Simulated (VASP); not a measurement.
# MgTe (F-43m) in VASP: elastic constants with r2SCAN

Aim: the elastic constants of MgTe with r2SCAN.

All numbers are computed with VASP 6.6.1; they aren't measurements. Logs are shortened: lines on timing, memory, paths and dates and some standing lists are left out, and cuts for length are marked.

### Step 1. The cell of the first run

Symmetry: F-43m, No. 216, cubic system. Conventional cell: a = 6.082 Å, b = 6.082 Å, c = 6.082 Å, α = 90.00°, β = 90.00°, γ = 90.00°. Mg (site symmetry -43m) has 4 Te at 2.63 Å within 3.5 Å. Te (site symmetry -43m) has 4 Mg at 2.63 Å within 3.5 Å.

### Step 2. Elastic constants, r2SCAN

The input, INCAR:

```
SYSTEM = MgTe
  PREC = Accurate
  ENCUT = 660
  EDIFF = 1E-8
  ISMEAR = 0
  SIGMA = 0.01
  LREAL = .FALSE.
  LASPH = .TRUE.
  NELM = 120
  ALGO = Normal
  ISIF = 3
  LWAVE = .FALSE.
  LCHARG = .FALSE.
  METAGGA = R2SCAN
  LMIXTAU = .TRUE.
  NBANDS = 11
  IBRION = 6
  NFREE = 2
  POTIM = 0.015
  NSW = 1
  GGA_COMPAT = .FALSE.
```

The input, KPOINTS:

```
Automatic mesh
0
G
  8 8 8
  0 0 0
```

The input, POSCAR:

```
MgTe
1.0
    0.0000000000      3.0412248398      3.0412248398
    3.0412248398      0.0000000000      3.0412248398
    3.0412248398      3.0412248398      0.0000000000
Mg Te
1 1
Direct
    0.0000000000      0.0000000000      0.0000000000
    0.2500000000      0.2500000000      0.2500000000
```

Potentials or basis: VASP PAW PBE potentials, release 64 (Mg, Te).

On the command line:

```console
> cat potpaw_PBE.64/Mg/POTCAR potpaw_PBE.64/Te/POTCAR > POTCAR
> mpirun -np 1 vasp_std > vasp.out
```

OUTCAR:

```text
SYSTEM = MgTe
   PREC = Accurate
   ENCUT = 660
   EDIFF = 1E-8
   ISMEAR = 0
   LREAL = .FALSE.
   LASPH = .TRUE.
   NELM = 120
   ISIF = 3
   METAGGA = R2SCAN
   IBRION = 6
   NFREE = 2
   POTIM = 0.015
   NSW = 1

 ion  position               nearest neighbor table
   1  0.000  0.000  0.000-   2 2.63   2 2.63   2 2.63   2 2.63
   2  0.250  0.250  0.250-   1 2.63   1 2.63   1 2.63   1 2.63

  LATTYP: Found a face centered cubic cell.
 ALAT       =     6.0824496796

  Lattice vectors:

 A1 = (   0.0000000000,   3.0412248398,   3.0412248398)
 A2 = (   3.0412248398,   0.0000000000,   3.0412248398)
 A3 = (   3.0412248398,   3.0412248398,   0.0000000000)

Analysis of symmetry for initial positions (statically):
=====================================================================
 Subroutine PRICEL returns:
 Original cell was already a primitive cell.

 Routine SETGRP: Setting up the symmetry group for a
 face centered cubic supercell.

 Subroutine GETGRP returns: Found 24 space group operations
 (whereof 24 operations were pure point group operations)
 out of a pool of 48 trial point group operations.

The static configuration has the point symmetry T_d .

Analysis of symmetry for dynamics (positions and initial velocities):
=====================================================================
 Subroutine PRICEL returns:
 Original cell was already a primitive cell.

 Routine SETGRP: Setting up the symmetry group for a
 face centered cubic supercell.

 Subroutine GETGRP returns: Found 24 space group operations
 (whereof 24 operations were pure point group operations)
 out of a pool of 48 trial point group operations.

The dynamic configuration has the point symmetry T_d .

 Subroutine INISYM returns: Found 24 space group operations
 (whereof 24 operations are pure point group operations),
 and found     1 'primitive' translations

----------------------------------------------------------------------------------------

                                     Primitive cell

  volume of cell :      56.2569

  direct lattice vectors                    reciprocal lattice vectors
     0.000000000  3.041224840  3.041224840    -0.164407443  0.164407443  0.164407443
     3.041224840  0.000000000  3.041224840     0.164407443 -0.164407443  0.164407443
     3.041224840  3.041224840  0.000000000     0.164407443  0.164407443 -0.164407443

  length of vectors
     4.300941415  4.300941415  4.300941415     0.284762045  0.284762045  0.284762045

  position of ions in fractional coordinates (direct lattice)
     0.000000000  0.000000000  0.000000000
     0.250000000  0.250000000  0.250000000

  ion indices of the primitive-cell ions
   primitive index   ion index
                 1           1
                 2           2

----------------------------------------------------------------------------------------

 KPOINTS: Automatic mesh

Automatic generation of k-mesh.
 Grid dimensions read from file:
 generate k-points for:    8    8    8

 Generating k-lattice:

  Cartesian coordinates                     Fractional coordinates (reciprocal lattice)
    -0.020550930  0.020550930  0.020550930     0.125000000  0.000000000  0.000000000
[... 111 lines left out ...]

  FORCE on cell =-STRESS in cart. coord.  units (eV):
  Direction    XX          YY          ZZ          XY          YZ          ZX
  --------------------------------------------------------------------------------------
  -------------------------------------------------------------------------------------
  Total        3.4898403      3.4898403      3.4898403     -0.0000000      0.0000000      0.0000000
  in kB       99.3895118     99.3895118     99.3895118     -0.0000000      0.0000000      0.0000000
  external PRESSURE =      99.3895118 kB  Pullay stress =       0.0000000 kB
[... 89 lines left out ...]
  FREE ENERGIE OF THE ION-ELECTRON SYSTEM (eV)
  ---------------------------------------------------
  free  energy   TOTEN  =       -31.3281878123 eV

  energy  without entropy=      -31.3281878123  energy(sigma->0) =      -31.32818781

[... ionic steps 4 to 14 ...]

--------------------------------------- Ionic step       15  -------------------------------------------

 number of electron       8.0000000 magnetization

------------------------ aborting loop because EDIFF is reached ----------------------------------------
[... 67 lines left out ...]
--------------------------------------- Ionic step       17  -------------------------------------------

 number of electron       8.0000000 magnetization

 Free energy of the ion-electron system (eV)
  ---------------------------------------------------
  ext. energy  EPLUGINS =         0.00000000
  ---------------------------------------------------
  free energy    TOTEN  =       -31.38284758 eV

  energy without entropy =      -31.38284758  energy(sigma->0) =      -31.38284758

 E-fermi :   3.1648     XC(G=0):  -8.9105

 val. band max:        3.0871377473   @ k =   0.0000   0.0000   0.0000
 cond. band min:       5.9862780720   @ k =   0.5000   0.5000   0.0000
 fundamental gap:      2.8991403247
 Fermi energy:         3.1648215314

 k-point     1 :       0.0000    0.0000    0.0000
  band No.  band energies     occupation
      1      -8.1841      2.00000
      2       3.0467      2.00000
      3       3.0672      2.00000
      4       3.0871      2.00000
      5       7.1087      0.00000
      6       9.3017      0.00000
      7       9.3074      0.00000
      8       9.3132      0.00000
      9      12.5096      0.00000
     10      12.5101      0.00000
     11      13.3438      0.00000
[... 309 lines left out ...]
 k-point    24 :      -0.3750    0.2500    0.1250
  band No.  band energies     occupation
      1      -7.0958      2.00000
      2      -0.5743      2.00000
      3       1.2208      2.00000
      4       2.0702      2.00000
      5       8.1013      0.00000
      6       8.7236      0.00000
      7      10.8440      0.00000
      8      11.4823      0.00000
      9      12.7031      0.00000
     10      14.4072      0.00000
     11      15.8533      0.00000

 [... further k-points ...]

------------------------ aborting loop because EDIFF is reached ----------------------------------------

  FORCE on cell =-STRESS in cart. coord.  units (eV):
  Direction    XX          YY          ZZ          XY          YZ          ZX
  --------------------------------------------------------------------------------------
  -------------------------------------------------------------------------------------
  Total        3.4892129      3.4927458      3.4927458      0.0000000      0.1659669      0.0000000
  in kB       99.3716418     99.4722582     99.4722582      0.0000000      4.7266843      0.0000000
  external PRESSURE =      99.4387194 kB  Pullay stress =       0.0000000 kB
[... 17 lines left out ...]
  FREE ENERGIE OF THE ION-ELECTRON SYSTEM (eV)
  ---------------------------------------------------
  free  energy   TOTEN  =       -31.3828475833 eV

  energy  without entropy=      -31.3828475833  energy(sigma->0) =      -31.38284758

 INTERNAL STRAIN TENSORS FROM STRAINED CELLS
 ============================================

 INTERNAL STRAIN TENSOR FOR ION    1 for displacements in x,y,z  (eV/Angst):
          X           Y           Z          XY          YZ          ZX
  --------------------------------------------------------------------------------
  x    -0.00000    -0.00000     0.00000     0.00000    11.04725     0.00000
  y    -0.00000     0.00000     0.00000     0.00000     0.00000    11.04727
  z    -0.00000    -0.00000     0.00000    11.04746    -0.00000    -0.00000

 INTERNAL STRAIN TENSORS FROM DISPLACED ATOMS
 ============================================

 INTERNAL STRAIN TENSOR FOR ION    1 for displacements in x,y,z  (eV/Angst):
          X           Y           Z          XY          YZ          ZX
  --------------------------------------------------------------------------------
  x     0.00000     0.00000     0.00000     0.00000    11.08573     0.00000
  y     0.00000     0.00000     0.00000     0.00000     0.00000    11.08573
  z     0.00000     0.00000     0.00000    11.08573     0.00000     0.00000

 INTERNAL STRAIN TENSOR FOR ION    2 for displacements in x,y,z  (eV/Angst):
          X           Y           Z          XY          YZ          ZX
  --------------------------------------------------------------------------------
  x     0.00000     0.00000     0.00000     0.00000   -11.04050     0.00000
  y     0.00000    -0.00000     0.00000     0.00000     0.00000   -11.04050
  z     0.00000     0.00000     0.00000   -11.04050     0.00000     0.00000

 Eigenvectors and eigenvalues of the dynamical matrix
 ----------------------------------------------------

   1 f  =    9.323010 THz    58.578201 2PiTHz  310.982148 cm-1    38.556855 meV
             X         Y         Z           dx          dy          dz
      0.000000  0.000000  0.000000    -0.916298    0.000000    0.000000
      1.520612  1.520612  1.520612     0.400496    0.000000    0.000000
[... 21 lines left out ...]
   6 f/i=    0.005034 THz     0.031628 2PiTHz    0.167908 cm-1     0.020818 meV
             X         Y         Z           dx          dy          dz
      0.000000  0.000000  0.000000     0.000000    0.000000   -0.400496
      1.520612  1.520612  1.520612     0.000000    0.000000   -0.916298

--------------------------------------------------------------------------------------------------------

 ELASTIC MODULI CONTR FROM IONIC RELAXATION (kBar)
 Direction    XX          YY          ZZ          XY          YZ          ZX
 --------------------------------------------------------------------------------
 XX          -0.0000     -0.0000      0.0000     -0.0000      0.0000     -0.0000
 YY           0.0000     -0.0000     -0.0000      0.0000     -0.0000     -0.0000
 ZZ           0.0000     -0.0000     -0.0000      0.0000     -0.0000     -0.0000
 XY          -0.0000      0.0000      0.0000   -479.5882      0.0000      0.0000
 YZ           0.0000     -0.0000     -0.0000      0.0000   -479.5882      0.0000
 ZX          -0.0000     -0.0000     -0.0000      0.0000      0.0000   -479.5882
 --------------------------------------------------------------------------------

 TOTAL ELASTIC MODULI (kBar)
 Direction    XX          YY          ZZ          XY          YZ          ZX
 --------------------------------------------------------------------------------
 XX         696.4917    632.5194    632.5194     -0.0000      0.0000      0.0000
 YY         632.5194    696.4917    632.5194     -0.0000     -0.0000     -0.0000
 ZZ         632.5194    632.5194    696.4917      0.0000      0.0000     -0.0000
 XY          -0.0000     -0.0000      0.0000    135.8450      0.0000      0.0000
 YZ           0.0000     -0.0000      0.0000      0.0000    135.8450      0.0000
 ZX           0.0000     -0.0000     -0.0000      0.0000      0.0000    135.8450
 --------------------------------------------------------------------------------
```

Wall time 38 min (1 thread of Intel Xeon 6975P-C (Granite Rapids), shared host); peak memory 0.39 GiB.

Results:

- Elastic constants C11, C12, C44: 80, 73, 14 GPa
- Voigt bulk modulus: 75 GPa
- Highest phonon frequency at Γ, LO-TO splitting left out: 311 cm⁻¹

Phonon frequencies in cm⁻¹ (negative: imaginary):
```csv
q point,frequencies
"(0.000, 0.000, 0.000)",0 0 0 311 311 311
```

Elastic tensor in Voigt notation (GPa, in the Cartesian axes of the cell as first typed):
```
80 73 73  0  0  0
73 80 73  0  0  0
73 73 80  0  0  0
 0  0  0 14  0  0
 0  0  0  0 14  0
 0  0  0  0  0 14
```

Clamped-ion elastic tensor (GPa):
```
80 73 73  0  0  0
73 80 73  0  0  0
73 73 80  0  0  0
 0  0  0 62  0  0
 0  0  0  0 62  0
 0  0  0  0  0 62
```

On the elastic constants: the cell is under a pressure of 9.9 GPa, the mean of the first three numbers on the first "in kB" line of OUTCAR. By convention, VASP's IBRION = 6 tables give the curvature of the energy in logarithmic strain, while the moduli and stability follow from the slopes of stress against strain. In a stressed cell the two differ by the pressure in the nine constants of the upper-left block (C11, C12, …, C33). So 9.9 GPa was added to those nine, and the others, such as C44, are unchanged. That makes C11 80 GPa in place of 70, and the Voigt bulk modulus 75 GPa in place of 65. The table in the OUTCAR excerpt is as VASP printed it.

Caveat: the cell is under stress, which shifts elastic constants; the PAW data sets were made with another functional, which shifts forces and pressure a little; spin-orbit coupling is left out, which moves the levels of the heavy elements.
